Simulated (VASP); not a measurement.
# AlOs (R3m) in VASP: a series of runs

AlOs is run at these levels: LDA; tasks: single point.

Everything below comes from runs of VASP 6.6.1. Logs are shortened: lines on timing, memory, paths and dates and some standing lists are left out, and cuts for length are marked.

### 1 The cell of the first run

Symmetry: R3m, No. 160, trigonal system. Conventional cell: a = 4.240 Å, b = 4.240 Å, c = 5.193 Å, α = 90.00°, β = 90.00°, γ = 120.00°. Al (site symmetry 3m) has 8 Os at 2.34 to 2.86 Å and 6 Al at 3.00 Å within 3.1 Å. Os (site symmetry 3m) has 8 Al at 2.34 to 2.86 Å and 6 Os at 3.00 Å within 3.1 Å.

### 2 Single point, LDA (shortest bond scaled by 1.1)

INCAR

```
PREC = Accurate
ENCUT = 520
EDIFF = 1E-6
ISMEAR = -1
SIGMA = 0.05
LREAL = False
LASPH = True
NELM = 60
ALGO = Normal
ISIF = 2
LWAVE = False
LCHARG = False
NBANDS = 12
```

KPOINTS

```
Automatic mesh
0
Gamma
  10 10 10
```

POSCAR

```
AlOs
1.0
    2.9979119800      0.0000000000      0.0000000000
    0.0000000000      2.9979119800      0.0000000000
    0.0000000000      0.0000000000      2.9979119800
Al Os
1 1
Direct
    0.0250000000      0.0250000000      0.0250000000
    0.4750000000      0.4750000000      0.4750000000
```

Potentials or basis: VASP PAW LDA potentials, release 64 (Al, Os).

Run with:

```console
$ cat potpaw_LDA.64/Al/POTCAR potpaw_LDA.64/Os/POTCAR > POTCAR
$ mpirun -np 1 vasp_std > vasp.out
```

OUTCAR:

```text
PREC = Accurate
   ENCUT = 520
   EDIFF = 1E-6
   ISMEAR = -1
   LREAL = False
   LASPH = True
   NELM = 60
   ISIF = 2

 ion  position               nearest neighbor table
   1  0.025  0.025  0.025-   2 2.34   2 2.52   2 2.52   2 2.52   2 2.69   2 2.69   2 2.69   2 2.86

   2  0.475  0.475  0.475-   1 2.34   1 2.52   1 2.52   1 2.52   1 2.69   1 2.69   1 2.69   1 2.86

  LATTYP: Found a simple cubic cell.
 ALAT       =     2.9979119800

  Lattice vectors:

 A1 = (   2.9979119800,   0.0000000000,   0.0000000000)
 A2 = (   0.0000000000,   2.9979119800,   0.0000000000)
 A3 = (   0.0000000000,   0.0000000000,   2.9979119800)

Analysis of symmetry for initial positions (statically):
=====================================================================
 Subroutine PRICEL returns:
 Original cell was already a primitive cell.

 Routine SETGRP: Setting up the symmetry group for a
 simple cubic supercell.

 Subroutine GETGRP returns: Found  6 space group operations
 (whereof  6 operations were pure point group operations)
 out of a pool of 48 trial point group operations.

The static configuration has the point symmetry C_3v.

Analysis of symmetry for dynamics (positions and initial velocities):
=====================================================================
 Subroutine PRICEL returns:
 Original cell was already a primitive cell.

 Routine SETGRP: Setting up the symmetry group for a
 simple cubic supercell.

 Subroutine GETGRP returns: Found  6 space group operations
 (whereof  6 operations were pure point group operations)
 out of a pool of 48 trial point group operations.

The dynamic configuration has the point symmetry C_3v.

 Subroutine INISYM returns: Found  6 space group operations
 (whereof  6 operations are pure point group operations),
 and found     1 'primitive' translations

----------------------------------------------------------------------------------------

                                     Primitive cell

  volume of cell :      26.9437

  direct lattice vectors                    reciprocal lattice vectors
     2.997911980  0.000000000  0.000000000     0.333565497  0.000000000  0.000000000
     0.000000000  2.997911980  0.000000000     0.000000000  0.333565497  0.000000000
     0.000000000  0.000000000  2.997911980     0.000000000  0.000000000  0.333565497

  length of vectors
     2.997911980  2.997911980  2.997911980     0.333565497  0.333565497  0.333565497

  position of ions in fractional coordinates (direct lattice)
     0.025000000  0.025000000  0.025000000
     0.475000000  0.475000000  0.475000000

  ion indices of the primitive-cell ions
   primitive index   ion index
                 1           1
                 2           2

----------------------------------------------------------------------------------------

 KPOINTS: Automatic mesh

Automatic generation of k-mesh.
 Grid dimensions read from file:
 generate k-points for:   10   10   10

 Generating k-lattice:

  Cartesian coordinates                     Fractional coordinates (reciprocal lattice)
     0.033356550  0.000000000  0.000000000     0.100000000  0.000000000  0.000000000
     0.000000000  0.033356550  0.000000000     0.000000000  0.100000000  0.000000000
     0.000000000  0.000000000  0.033356550     0.000000000  0.000000000  0.100000000

  Length of vectors
     0.033356550  0.033356550  0.033356550

  Shift w.r.t. Gamma in fractional coordinates (k-lattice)
     0.000000000  0.000000000  0.000000000

 Subroutine IBZKPT returns following result:
 ===========================================

 Found    116 irreducible k-points:

 Following reciprocal coordinates:
            Coordinates               Weight
  0.000000  0.000000  0.000000      1.000000
  0.100000  0.000000  0.000000      6.000000
  0.200000  0.000000  0.000000      6.000000
  0.300000  0.000000  0.000000      6.000000
  0.400000  0.000000  0.000000      6.000000
  0.500000  0.000000  0.000000      3.000000
[... 16 lines left out ...]
  0.300000  0.300000  0.000000      6.000000
 -0.300000  0.300000  0.000000      6.000000
 [... further k-points ...]
   k-points           NKPTS =    116   k-points in BZ     NKDIM =    116   number of bands    NBANDS=     12
   number of dos      NEDOS =    301   number of ions     NIONS =      2
   total plane-waves  NPLWV =  13824
   dimension x,y,z NGX =    24 NGY =   24 NGZ =   24
   dimension x,y,z NGXF=    48 NGYF=   48 NGZF=   48
   ions per type =               1   1
   NGX,Y,Z   is equivalent  to a cutoff of  13.31, 13.31, 13.31 a.u.
   NGXF,Y,Z  is equivalent  to a cutoff of  26.62, 26.62, 26.62 a.u.
 SYSTEM =  unknown system
   PREC   = accura    normal or accurate (medium, high low for compatibility)
   ISTART =      0    job   : 0-new  1-cont  2-samecut
   ICHARG =      2    charge: 1-file 2-atom 10-const
   ISPIN  =      1    spin polarized calculation?
   LNONCOLLINEAR =      F non collinear calculations
   LSORBIT =      F    spin-orbit coupling
   LASPH  =      T    aspherical Exc in radial PAW
   ENCUT  =  520.0 eV  38.22 Ry    6.18 a.u.   5.57  5.57  5.57*2*pi/ulx,y,z
   NELM   =     60;   NELMIN=  2; NELMDL= -5     # of ELM steps
   EDIFF  = 0.1E-05   stopping-criterion for ELM
   LREAL  =      F    real-space projection
   EDIFFG = 0.1E-04   stopping-criterion for IOM
   NSW    =      0    number of steps for IOM
   IBRION =     -1    ionic relax: 0-MD 1-quasi-New 2-CG
   NFREE  =      0    steps in history (QN), initial steepest desc. (CG)
   ISIF   =      2    stress and relaxation
   ISYM   =      2    0-nonsym 1-usesym 2-fastsym
   POTIM  = 0.5000    time-step for ionic-motion
   TEBEG  =    0.0;   TEEND  =   0.0 temperature during run
   PSTRESS=    0.0 pullay stress
   NELECT =      11.0000    total number of electrons
   NUPDOWN=      -1.0000    fix difference up-down
   EMIN   =  10.00;   EMAX   =-10.00  energy-range for DOS
   EFERMI =   0.00;   METHOD = LEGACY
   ISMEAR =    -1;   SIGMA  =   0.05  broadening in eV -4-tet -1-fermi 0-gaus
   EFERMI_NEDOS =   21; number of points for ismear=-14 and -15
   IALGO  =     38    algorithm
   IMIX   =      4    mixing-type and parameters
     AMIX     =   0.40;   BMIX     =  1.00
     AMIX_MAG =   1.60;   BMIX_MAG =  1.00
  volume/ion in A,a.u.               =      13.47        90.91
  Fermi-wavevector in a.u.,A,eV,Ry     =   1.214470  2.295016 20.067747  1.474938
  Thomas-Fermi vector in A             =   2.349889
   LORBIT       =      0    0 simple, 1 ext, 2 COOP (PROOUT), +10 PAW based schemes
   GGA     = CA    functional components
   LHFCALC =     F    Hartree Fock is set to
   AEXX    =    0.0000 exact exchange contribution
   IVDW    =     0    specifies the selected vdW correction
   LEPSILON=     F    determine dielectric tensor
   LRPA    =     F    only Hartree local field effects (RPA)
 non-spin polarized calculation
  energy-cutoff  :      520.00
  volume of cell :       26.94
 maximum number of plane-waves:       740
 NGX is ok and might be reduce to    24
   NGX = 11   NGY = 11   NGZ = 11

 number of electron      11.0000000 magnetization

 Free energy of the ion-electron system (eV)
  ---------------------------------------------------
  ext. energy  EPLUGINS =         0.00000000
  ---------------------------------------------------
  free energy    TOTEN  =       -17.34002656 eV

  energy without entropy =      -17.32833778  energy(sigma->0) =      -17.33418217

 E-fermi :   8.8442     XC(G=0): -12.7592

 val. band max:        8.8424735444   @ k =  -0.2000   0.4000   0.4000
 cond. band min:       8.8479212258   @ k =   0.5000   0.4000   0.2000
 fundamental gap:      0.0054476814
 Fermi energy:         8.8441993321

 k-point     1 :       0.0000    0.0000    0.0000
  band No.  band energies     occupation
      1      -1.9983      2.00000
      2       4.5928      2.00000
      3       4.5928      2.00000
      4       9.0641      0.02428
      5       9.2545      0.00055
      6       9.2545      0.00055
      7      14.5116      0.00000
      8      14.5116      0.00000
      9      14.7297      0.00000
     10      20.5545      0.00000
     11      20.5545      0.00000
     12      21.6369      0.00000

 k-point     2 :       0.1000    0.0000    0.0000
  band No.  band energies     occupation
      1      -1.7938      2.00000
      2       4.6640      2.00000
      3       4.6744      2.00000
      4       8.8069      1.35654
      5       8.9359      0.27561
      6       9.2459      0.00065
      7      13.6309      0.00000
      8      14.9692      0.00000
      9      15.2148      0.00000
     10      19.9354      0.00000
     11      20.8916      0.00000
     12      22.5343      0.00000

 k-point     3 :       0.2000    0.0000    0.0000
  band No.  band energies     occupation
      1      -1.2019      2.00000
      2       4.7923      2.00000
      3       4.8594      2.00000
      4       8.1826      2.00000
      5       8.2603      1.99998
      6       9.3087      0.00018
      7      12.2133      0.00000
      8      16.0597      0.00000
      9      16.2506      0.00000
     10      18.6283      0.00000
     11      21.1533      0.00000
     12      24.8878      0.00000

 k-point     4 :       0.3000    0.0000    0.0000
  band No.  band energies     occupation
      1      -0.2860      2.00000
      2       4.5764      2.00000
      3       5.1221      2.00000
      4       7.5570      2.00000
      5       7.6039      2.00000
      6       9.3998      0.00003
      7      11.3272      0.00000
      8      17.2963      0.00000
      9      17.4331      0.00000
     10      17.5196      0.00000
     11      21.3064      0.00000
     12      24.6202      0.00000

 k-point     5 :       0.4000    0.0000    0.0000
  band No.  band energies     occupation
      1       0.8336      2.00000
      2       3.7837      2.00000
      3       5.3554      2.00000
      4       7.1220      2.00000
      5       7.1572      2.00000
      6       9.4769      0.00001
      7      11.2430      0.00000
      8      16.4019      0.00000
      9      18.7537      0.00000
     10      18.7832      0.00000
     11      21.1368      0.00000
     12      23.0389      0.00000
[... 228 lines left out ...]
      1       1.4791      2.00000
      2       3.7661      2.00000
      3       5.7954      2.00000
      4       6.8822      2.00000
      5       7.3593      2.00000
      6       8.6421      1.96550
      7      11.4662      0.00000
      8      15.5713      0.00000
      9      17.3438      0.00000
     10      19.8759      0.00000
     11      20.8177      0.00000
     12      22.6786      0.00000

 k-point    22 :       0.5000    0.2000    0.0000
  band No.  band energies     occupation
      1       2.4562      2.00000
      2       2.8407      2.00000
      3       5.9195      2.00000
      4       6.8313      2.00000
      5       7.2433      2.00000
      6       8.6873      1.91692
      7      11.3700      0.00000
      8      16.3549      0.00000
      9      16.8032      0.00000
     10      19.3797      0.00000
     11      21.3778      0.00000
     12      21.6751      0.00000

 k-point    23 :       0.3000    0.3000    0.0000
  band No.  band energies     occupation
      1       1.1768      2.00000
      2       4.3414      2.00000
      3       5.9641      2.00000
      4       6.7409      2.00000
      5       7.7365      2.00000
      6       8.1064      2.00000
      7      12.0645      0.00000
      8      13.8819      0.00000
      9      17.8200      0.00000
     10      19.7213      0.00000
     11      21.4997      0.00000
     12      23.5664      0.00000

 k-point    24 :      -0.3000    0.3000    0.0000
  band No.  band energies     occupation
      1       1.1723      2.00000
      2       4.3284      2.00000
      3       5.9738      2.00000
      4       6.7638      2.00000
      5       7.8003      2.00000
      6       8.0295      2.00000
      7      12.0607      0.00000
      8      13.8206      0.00000
      9      17.8472      0.00000
     10      19.7527      0.00000
     11      21.6769      0.00000
     12      23.4597      0.00000

 [... further k-points ...]
[... 5 lines left out ...]
  --------------------------------------------------------------------------------------
  -------------------------------------------------------------------------------------
  Total        0.1487483      0.1487483      0.1487483      0.7651974      0.7651974      0.7651974
  in kB        8.8451646      8.8451646      8.8451646     45.5016809     45.5016809     45.5016809
  external PRESSURE =       8.8451646 kB  Pullay stress =       0.0000000 kB

 VOLUME and BASIS-vectors are now :
 -----------------------------------------------------------------------------
  energy-cutoff  :      520.00
  volume of cell :       26.94
      direct lattice vectors                 reciprocal lattice vectors
     2.997911980  0.000000000  0.000000000     0.333565497  0.000000000  0.000000000
     0.000000000  2.997911980  0.000000000     0.000000000  0.333565497  0.000000000
     0.000000000  0.000000000  2.997911980     0.000000000  0.000000000  0.333565497

 POSITION                                       TOTAL-FORCE (eV/Angst)
 -----------------------------------------------------------------------------------
      0.07495      0.07495      0.07495        -1.496528     -1.496528     -1.496528
      1.42401      1.42401      1.42401         1.496528      1.496528      1.496528
 -----------------------------------------------------------------------------------
    total drift:                               -0.000149     -0.000149     -0.000149

  FREE ENERGIE OF THE ION-ELECTRON SYSTEM (eV)
  ---------------------------------------------------
  free  energy   TOTEN  =       -17.3400265645 eV

  energy  without entropy=      -17.3283377770  energy(sigma->0) =      -17.33418217
```

Wall time 8.2 s (1 thread of Intel Xeon 6975P-C (Granite Rapids), shared host); peak memory 0.16 GiB.

What came out:

```yaml
Free_energy: -17.3400 eV
Pressure: 0.9 GPa
Largest_force: 2.592 eV/Å
```

Forces on the atoms (eV/Å):
```
Al  -1.497 -1.497 -1.497
Os   1.497  1.497  1.497
```

Caveat: the cell differs from its parent crystal (shortest bond scaled by 1.1); spin-orbit coupling is left out, which moves the levels of the heavy elements; forces of over 1 eV/Å act on the atoms, so gaps and moduli don't describe the material at rest.

### 3 Single point, LDA (shortest bond scaled by 1.1)

INCAR

```
  PREC = Accurate
  ENCUT = 520
  EDIFF = 1E-6
  ISMEAR = -1
  SIGMA = 0.05
  LREAL = F
  LASPH = T
  NELM = 100
  ALGO = Normal
  ISIF = 2
  LWAVE = F
  LCHARG = F
  GGA = CA
  NBANDS = 12
```

KPOINTS

```
regular mesh
0
Gamma
  10 10 10
```

POSCAR is that of step 2.

Potentials or basis: VASP PAW LDA potentials, release 64 (Al, Os).

Run with:

```console
$ cat potpaw_LDA.64/Al/POTCAR potpaw_LDA.64/Os/POTCAR > POTCAR
$ mpirun -np 1 vasp_std > vasp.out
```

It took 8.8 s on 1 thread of Intel Xeon 6975P-C (Granite Rapids), shared host; peak memory 0.15 GiB.

It converged, with:

| Item | Value |
| --- | --- |
| Free energy | -17.3400 eV |
| Pressure | 0.9 GPa |
| Largest force | 2.592 eV/Å |

Forces in eV/Å, atoms in the order of the input:
```
Al  -1.497 -1.497 -1.497
Os   1.497  1.497  1.497
```

Stress tensor (GPa, compression positive):
```
0.88 4.55 4.55
4.55 0.88 4.55
4.55 4.55 0.88
```

Levels at points of the mesh, in eV from the Fermi level:
```
           k point  band 3  band 4  band 5  band 6  band 7  band 8  band 9  band 10
(0.00, 0.00, 0.00)   -4.25    0.22    0.41    0.41    5.67    5.67    5.89    11.71
(0.50, 0.00, 0.00)   -3.39   -1.88   -1.84    0.66    2.53    7.22   10.69    10.72
(0.50, 0.50, 0.00)   -1.92   -1.81   -1.19   -1.14    2.10    4.41    6.94    10.60
(0.50, 0.50, 0.50)   -5.20    2.07    2.23    2.23    3.56    3.56    3.61     8.52
```

Caveat: the cell differs from its parent crystal (shortest bond scaled by 1.1); spin-orbit coupling is left out, which moves the levels of the heavy elements; forces of over 1 eV/Å act on the atoms, so gaps and moduli don't describe the material at rest.

### 4 Single point, LDA (shortest bond scaled by 0.82)

INCAR

```
  ALGO = Normal
  EDIFF = 1E-7
  ENCUT = 520
  GGA = CA
  ISIF = 2
  ISMEAR = -1
  LASPH = T
  LCHARG = F
  LREAL = F
  LWAVE = F
  NBANDS = 12
  NELM = 60
  PREC = Accurate
  SIGMA = 0.05
```

KPOINTS

```
k-points
0
Gamma
  10 10 10
```

POSCAR

```
AlOs
1.0
    2.9979119800      0.0000000000      0.0000000000
    0.0000000000      2.9979119800      0.0000000000
    0.0000000000      0.0000000000      2.9979119800
Al Os
1 1
Direct
   -0.0450000000     -0.0450000000     -0.0450000000
    0.5450000000      0.5450000000      0.5450000000
```

Run with:

```console
$ cat potpaw_LDA.64/Al/POTCAR potpaw_LDA.64/Os/POTCAR > POTCAR
$ mpirun -np 1 vasp_std > vasp.out
```

Run time: 11 s. Hardware: 1 thread of Intel Xeon 6975P-C (Granite Rapids), shared host; peak memory 0.15 GiB.

Results (log left out):

```
Free energy   : -16.4599 eV
Pressure      : 16.4 GPa
Largest force : 6.284 eV/Å
```

Forces in eV/Å, atoms in the order of the input:
```
Al   3.628  3.628  3.628
Os  -3.628 -3.628 -3.628
```

Stress tensor (GPa, compression positive):
```
16.39 16.83 16.83
16.83 16.39 16.83
16.83 16.83 16.39
```

Levels at points of the mesh, in eV from the Fermi level:
| k point | band 2 | band 3 | band 4 | band 5 | band 6 | band 7 | band 8 | band 9 | band 10 | band 11 |
| --- | --- | --- | --- | --- | --- | --- | --- | --- | --- | --- |
| (0.00, 0.00, 0.00) | -4.36 | -4.36 | -0.07 | 0.46 | 0.46 | 5.85 | 5.85 | 6.52 | 12.02 | 12.02 |
| (0.50, 0.00, 0.00) | -5.61 | -3.57 | -1.90 | -1.81 | 0.57 | 2.52 | 7.43 | 10.89 | 10.96 | 11.47 |
| (0.50, 0.50, 0.00) | -4.34 | -2.03 | -1.80 | -0.93 | -0.84 | 2.08 | 4.40 | 6.60 | 11.36 | 13.20 |
| (0.50, 0.50, 0.50) | -5.13 | -5.13 | 1.93 | 2.21 | 2.21 | 3.56 | 3.56 | 3.90 | 8.28 | 9.99 |

Caveat: the cell differs from its parent crystal (shortest bond scaled by 0.82); spin-orbit coupling is left out, which moves the levels of the heavy elements; forces of over 1 eV/Å act on the atoms, so gaps and moduli don't describe the material at rest.

[end of part 1 of 2]
